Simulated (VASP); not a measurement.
# Al15N15O (a cell with a defect) in VASP: further runs, part 4 of 4

VASP 6.6.1. The steps go on from the part before.

### Step 5. Electric field gradients, PBE, collinear spin

INCAR reads:

```
PREC = Accurate
ENCUT = 520
EDIFF = 1E-8
ISMEAR = -1
SIGMA = 0.01
LREAL = Auto
LASPH = True
NELM = 200
ALGO = Normal
ISIF = 2
LWAVE = False
LCHARG = False
ISPIN = 2
MAGMOM = 0 0 0 0 0 0 0 0 0 0 0 0 0 0 0 0.02 0.02 0.05 0.53 0.39 0.01 0.05 0 0.4 0.01 0.05 0 0.01 0.01 0 0
LORBIT = 11
NUPDOWN = 2.0
GGA = PE
LEFG = True
NBANDS = 88
GGA_COMPAT = False
ISYM = -1
KPAR = 1
```

KPOINTS reads:

```
explicit points
4
Reciprocal
  0.25000000   0.25000000   0.25000000 2
  0.25000000   0.25000000   0.75000000 2
  0.25000000   0.75000000   0.25000000 2
  0.25000000   0.75000000   0.75000000 2
```

POSCAR reads:

```
Al15N15O
1.0
    6.2595139128      0.0000000578      0.0000000000
   -3.1297570064      5.4208980350      0.0000000000
    0.0000000000      0.0000000000     10.0348065929
Al O N
15 1 15
Direct
    0.3339123795      0.1683018025      0.2517760681
    0.3369962463      0.1662624925      0.7511146112
    0.1673217804      0.3356418593      1.0004185739
    0.3394946221      0.6696261860      0.2519266031
    0.1714819036      0.8354260705      0.4981343096
    0.3385648692      0.6758112882      0.7479443652
    0.1674906643      0.8345954502      1.0013803480
    0.8319788318      0.1623902215      0.2511249460
    0.6666813861      0.3312279981      0.4981366181
    0.8279957865      0.1650328994      0.7479241860
    0.6678430960      0.3355040973      1.0012595438
    0.8356523273      0.6668119480      0.2488670953
    0.6723335759      0.8280449870      0.5026429229
    0.8362514021      0.6673505895      0.7499191331
    0.6692843362      0.8336600688      0.9985635055
    0.3421019599      0.1605606561      0.4355078944
    0.1686986783      0.3329767961      0.1919601994
    0.3333924827      0.1690216681      0.9410079291
    0.1691380412      0.3353294900      0.7131641158
    0.3604773803      0.7074748613      0.4355281913
    0.1705840326      0.8346176374      0.1902835406
    0.3338025482      0.6706717128      0.9394790556
    0.1701864340      0.8372068043      0.6875606985
    0.7918554252      0.1394290798      0.4347417453
    0.6675407753      0.3320620738      0.1900639439
    0.8320667495      0.1694248868      0.9393481078
    0.6663166272      0.3331140239      0.6874519800
    0.8374463252      0.6648825438      0.4391098873
    0.6712807745      0.8302606496      0.1859020815
    0.8350366376      0.6680176348      0.9388764105
    0.6713684472      0.8323485134      0.6923063341
```

Potentials or basis: VASP PAW PBE potentials, release 64 (Al, O, N).

Run with:

```bash
> cat potpaw_PBE.64/Al/POTCAR potpaw_PBE.64/O/POTCAR potpaw_PBE.64/N/POTCAR > POTCAR
> mpirun -np 4 vasp_std > vasp.out
```

OUTCAR:

```text
PREC = Accurate
   ENCUT = 520
   EDIFF = 1E-8
   ISMEAR = -1
   LREAL = Auto
   LASPH = True
   NELM = 200
   ISIF = 2
   ISPIN = 2
   LORBIT = 11
   NUPDOWN = 2.0
   GGA = PE
   ISYM = -1

 ion  position               nearest neighbor table
   1  0.334  0.168  0.252-  16 1.85  17 1.89  21 1.91  25 1.91   9 3.06   5 3.06   7 3.10  11 3.10
                             3 3.10   4 3.12   8 3.12  12 3.13  12 3.13   8 3.14   4 3.14
   2  0.337  0.166  0.751-  19 1.87  23 1.89  27 1.90  18 1.91   6 3.08  10 3.08  11 3.09   7 3.09
                             3 3.10   9 3.10   5 3.11  14 3.13  14 3.13  10 3.18   6 3.18
   3  0.167  0.336  0.000-  18 1.90  22 1.92  26 1.92  17 1.92   8 3.10   2 3.10   1 3.10   4 3.11
                             7 3.12  11 3.13  15 3.13  15 3.13  10 3.13  11 3.13   6 3.13   7 3.14
   4  0.339  0.670  0.252-  20 1.85  21 1.91  29 1.92  17 1.92   5 3.06   8 3.08  13 3.10   3 3.11
                             7 3.11  15 3.11  12 3.11   1 3.12   1 3.14  12 3.15   8 3.18
   5  0.171  0.835  0.498-  20 1.84  16 1.87  23 1.90  28 1.91   1 3.06   4 3.06   6 3.07  12 3.09
                             9 3.10  13 3.10   2 3.11  14 3.11   9 3.16  13 3.16
   6  0.339  0.676  0.748-  19 1.88  23 1.89  31 1.89  22 1.92  13 3.06  10 3.06   5 3.07   2 3.08
                            15 3.09   7 3.11  14 3.12   3 3.13  14 3.14   2 3.18  10 3.20
   7  0.167  0.835  0.001-  22 1.89  21 1.90  30 1.91  18 1.91  12 3.07   2 3.09   1 3.10  14 3.10
                             4 3.11   6 3.11  15 3.12   3 3.12  11 3.13  11 3.13   3 3.14  15 3.14
   8  0.832  0.162  0.251-  24 1.86  25 1.91  29 1.92  17 1.92   9 3.07   4 3.08  15 3.10  11 3.10
                             3 3.10  13 3.11  12 3.11   1 3.12   1 3.14  12 3.15   4 3.18
   9  0.667  0.331  0.498-  24 1.84  16 1.87  27 1.90  28 1.90   1 3.06   8 3.07  10 3.07  13 3.09
[... 15 lines left out ...]
  18  0.333  0.169  0.941-   3 1.90   2 1.91  11 1.91   7 1.91
  19  0.169  0.335  0.713-   2 1.87   6 1.88  10 1.88
  20  0.360  0.707  0.436-  13 1.83   5 1.84   4 1.85
  21  0.171  0.835  0.190-   7 1.90  12 1.91   1 1.91   4 1.91
  22  0.334  0.671  0.939-   7 1.89  15 1.91   3 1.92   6 1.92
  23  0.170  0.837  0.688-   6 1.89   2 1.89   5 1.90  14 1.92
  24  0.792  0.139  0.435-  13 1.83   9 1.84   8 1.86
  25  0.668  0.332  0.190-  11 1.89  12 1.91   1 1.91   8 1.91
  26  0.832  0.169  0.939-  11 1.90  15 1.91   3 1.92  10 1.92
  27  0.666  0.333  0.687-  10 1.89   2 1.90   9 1.90  14 1.92
  28  0.837  0.665  0.439-  13 1.89   9 1.90   5 1.91  12 1.91
  29  0.671  0.830  0.186-  15 1.88  12 1.89   8 1.92   4 1.92
  30  0.835  0.668  0.939-  15 1.89  14 1.90  11 1.91   7 1.91
  31  0.671  0.832  0.692-  14 1.88  10 1.89   6 1.89  13 1.90

IMPORTANT INFORMATION: All symmetrisations will be switched off!
NOSYMM: (Re-)initialisation of all symmetry stuff for point group C_1.

----------------------------------------------------------------------------------------

                                     Primitive cell

  volume of cell :     340.5029

  direct lattice vectors                    reciprocal lattice vectors
     6.259513913  0.000000058  0.000000000     0.159756813  0.092235641  0.000000000
    -3.129757006  5.420898035  0.000000000    -0.000000002  0.184471279  0.000000000
     0.000000000  0.000000000 10.034806593     0.000000000  0.000000000  0.099653141

  length of vectors
     6.259513913  6.259513913 10.034806593     0.184471279  0.184471279  0.099653141

  position of ions in fractional coordinates (direct lattice)
     0.333912379  0.168301802  0.251776068
     0.336996246  0.166262493  0.751114611
     0.167321780  0.335641859  0.000418574
     0.339494622  0.669626186  0.251926603
     0.171481904  0.835426070  0.498134310
     0.338564869  0.675811288  0.747944365
[... 23 lines left out ...]
     0.835036638  0.668017635  0.938876411
[... 759 lines left out ...]
  Total        3.0427985      0.1408992      2.1507082     -2.5670287      0.0289529      0.1537845
  in kB       14.3173592      0.6629768     10.1197833    -12.0787070      0.1362330      0.7236063
  external PRESSURE =       8.3667064 kB  Pullay stress =       0.0000000 kB

 VOLUME and BASIS-vectors are now :
 -----------------------------------------------------------------------------
  energy-cutoff  :      520.00
  volume of cell :      340.50
      direct lattice vectors                 reciprocal lattice vectors
     6.259513913  0.000000058  0.000000000     0.159756813  0.092235641  0.000000000
    -3.129757006  5.420898035  0.000000000    -0.000000002  0.184471279  0.000000000
     0.000000000  0.000000000 10.034806593     0.000000000  0.000000000  0.099653141

 POSITION                                       TOTAL-FORCE (eV/Angst)
 -----------------------------------------------------------------------------------
      1.56339      0.91235      2.52652         0.099160     -0.052205     -0.115359
      1.58907      0.90129      7.53729         0.079266     -0.034337     -0.109044
     -0.00312      1.81948      0.00420        -0.145835      0.066483     -0.141667
      0.02930      3.62998      2.52803         0.077032     -0.154706     -0.290419
     -1.54129      4.52876      4.99868        -0.226647      0.171078      0.012517
      0.00413      3.66350      7.50548         0.111644     -0.193246     -0.002636
[... 23 lines left out ...]
      3.13619      3.62126      9.42144         0.199463     -0.116590      0.098742
      1.59739      4.51208      6.94716        -0.178274      0.089396     -0.108630
 -----------------------------------------------------------------------------------
    total drift:                               -0.001009     -0.001368      0.008709

  FREE ENERGIE OF THE ION-ELECTRON SYSTEM (eV)
  ---------------------------------------------------
  free  energy   TOTEN  =      -226.9397892815 eV

  energy  without entropy=     -226.9397892764  energy(sigma->0) =     -226.93978928

 Electric field gradients (V/A^2)
---------------------------------------------------------------------
 ion       V_xx      V_yy      V_zz      V_xy      V_xz      V_yz
---------------------------------------------------------------------
   1      -8.613    -5.546    14.158     2.725    -4.214     2.409
   2      -4.947    -1.944     6.891     3.085     4.318    -2.497
   3      -2.402    -1.517     3.919     1.032     0.352    -0.021
   4       4.343     4.047    -8.390    -0.211    -0.030    -5.925
   5     -18.037    18.697    -0.659    -0.812     9.223    -7.203
   6      -5.172    -6.581    11.753    -0.019    -0.708     6.056
[... 23 lines left out ...]
  30       0.371     0.483    -0.854     0.155     0.516    -0.280
  31       2.640     0.403    -3.043    -1.789    -3.595     2.216
---------------------------------------------------------------------

 Electric field gradients after diagonalization (V/A^2)
 (convention: |V_zz| > |V_xx| > |V_yy|)
----------------------------------------------------------------------
 ion       V_xx      V_yy      V_zz     asymmetry (V_yy - V_xx)/ V_zz
----------------------------------------------------------------------
   1     -11.137    -3.952    15.090       0.476
   2      -8.492    -0.018     8.509       0.996
   3      -3.095    -0.843     3.938       0.572
   4       6.434     4.327   -10.761       0.196
   5      21.452     0.682   -22.134       0.938
   6      -8.411    -5.186    13.597       0.237
[... 23 lines left out ...]
  30       0.602     0.503    -1.105       0.090
  31      -5.091    -0.583     5.674       0.795
----------------------------------------------------------------------

           NMR quadrupolar parameters

 Cq : quadrupolar parameter    Cq=e*Q*V_zz/h
 eta: asymmetry parameters     (V_yy - V_xx)/ V_zz
 Q  : nuclear electric quadrupole moment in mb (millibarn)
----------------------------------------------------------------------
 ion       Cq(MHz)       eta       Q (mb)
----------------------------------------------------------------------
   1       0.036       0.476       1.000
   2       0.021       0.996       1.000
   3       0.010       0.572       1.000
   4      -0.026       0.196       1.000
   5      -0.054       0.938       1.000
   6       0.033       0.237       1.000
[... 23 lines left out ...]
  30      -0.003       0.090       1.000
  31       0.014       0.795       1.000
----------------------------------------------------------------------

 total charge

# of ion       s       p       d       tot
------------------------------------------
    1        0.361   0.420   0.000   0.781
    2        0.370   0.443   0.000   0.813
    3        0.363   0.423   0.000   0.786
    4        0.367   0.433   0.000   0.800
    5        0.364   0.427   0.000   0.790
    6        0.368   0.438   0.000   0.807
[... 23 lines left out ...]
   30        1.223   2.629   0.000   3.852
   31        1.223   2.641   0.000   3.864
--------------------------------------------------
tot         25.488  49.100   0.000  74.588

 magnetization (x)

# of ion       s       p       d       tot
------------------------------------------
    1       -0.000   0.000   0.000  -0.000
    2       -0.002  -0.003   0.000  -0.005
    3        0.001  -0.000   0.000   0.001
    4       -0.001  -0.001   0.000  -0.002
    5       -0.001  -0.001   0.000  -0.002
    6       -0.002  -0.003   0.000  -0.006
[... 23 lines left out ...]
   30       -0.000   0.001   0.000   0.001
   31       -0.000   0.002   0.000   0.001
--------------------------------------------------
tot          0.029   1.302   0.000   1.331
```

Run time: 2.9 min. Hardware: 4 MPI ranks of Intel Xeon 6975P-C (Granite Rapids), shared host; peak memory 0.28 GiB.

Results:

```
Free energy                                           : -226.9398 eV
Pressure                                              : 0.8 GPa
Largest force                                         : 0.364 eV/Å
Net moment                                            : 2.00 μB per cell
Site moments                                          : Al -0.00, -0.01, +0.00 (each value once); O +0.02; N +0.02, +0.04, +0.46, +0.34, +0.01, +0.00, +0.35 (each value once) μB
Largest electric field gradient by atom               : Al +15.1, +8.5, +3.9, -10.8, -22.1, +13.6, +2.1, -10.4, -21.6, +13.3, +5.5, -14.8, -3.6, +3.6 (each value once); O -55.8; N +1.9, +3.6, +89.7, +53.7, +4.0, -2.4, +56.3, +4.1, -2.2, +6.3, -4.7, -1.1, +5.7 (each value once) V/Å²
Valence electrons inside the program's atomic spheres : Al 0.78, 0.81, 0.79, 0.80, 0.83 (each value once); O 5.12; N 3.83, 3.84, 3.74, 3.78, 3.85, 3.86 (each value once)
```

Forces in eV/Å, atoms in the order of the input:
```
Al   0.099 -0.052 -0.115
Al   0.079 -0.034 -0.109
Al  -0.146  0.066 -0.142
Al   0.077 -0.155 -0.290
Al  -0.227  0.171  0.013
Al   0.112 -0.193 -0.003
Al  -0.080  0.077 -0.131
Al   0.164  0.001 -0.239
Al  -0.197  0.064 -0.008
Al   0.230  0.013 -0.017
Al  -0.090  0.027 -0.137
Al   0.137 -0.083 -0.124
Al   0.163 -0.053  0.190
Al   0.132 -0.095 -0.089
Al  -0.165  0.096 -0.145
O    0.302 -0.204  0.001
N   -0.205  0.135  0.126
N    0.199 -0.103  0.112
N   -0.249  0.097  0.138
N   -0.070 -0.193  0.012
N   -0.194  0.084  0.151
N    0.163 -0.088  0.110
N   -0.149  0.102  0.064
N    0.114  0.215  0.039
N   -0.166  0.114  0.154
N    0.180 -0.113  0.137
N   -0.174  0.083  0.081
N    0.114 -0.066  0.105
N   -0.176  0.113  0.123
N    0.199 -0.117  0.099
N   -0.178  0.089 -0.109
```

Stress tensor (GPa, compression positive):
```
 1.43 -1.21  0.07
-1.21  0.07  0.01
 0.07  0.01  1.01
```

Electric field gradients, principal values (V/Å²):
```
 atom    least   middle  greatest (by size)
 1 Al   -3.952  -11.137              15.090
 2 Al   -0.018   -8.492               8.509
 3 Al   -0.843   -3.095               3.938
 4 Al    4.327    6.434             -10.761
 5 Al    0.682   21.452             -22.134
 6 Al   -5.186   -8.411              13.597
 7 Al   -0.304   -1.806               2.110
 8 Al    3.904    6.450             -10.353
 9 Al    0.324   21.303             -21.627
10 Al   -5.292   -8.057              13.350
11 Al   -0.233   -1.825               2.057
12 Al   -0.955   -4.554               5.510
13 Al    4.489   10.271             -14.761
14 Al    1.425    2.180              -3.605
15 Al   -1.083   -2.541               3.624
 16 O   26.294   29.507             -55.801
 17 N   -0.516   -1.340               1.856
 18 N   -0.491   -3.088               3.579
 19 N  -43.924  -45.816              89.740
 20 N  -25.383  -28.332              53.714
 21 N   -1.473   -2.500               3.973
 22 N   -0.698   -3.305               4.003
 23 N    0.638    1.715              -2.353
 24 N  -26.759  -29.567              56.327
 25 N   -1.377   -2.724               4.101
 26 N   -0.740   -3.225               3.965
 27 N    0.420    1.778              -2.199
 28 N   -1.875   -4.418               6.293
 29 N    1.531    3.173              -4.704
 30 N    0.503    0.602              -1.105
 31 N   -0.583   -5.091               5.674
```

Caveat: without QUAD_EFG the Cq values of the log hold for a quadrupole moment of 1 mb, not for the nuclei; the total moment is fixed, so each spin has its own Fermi level and the state may be an excited one.
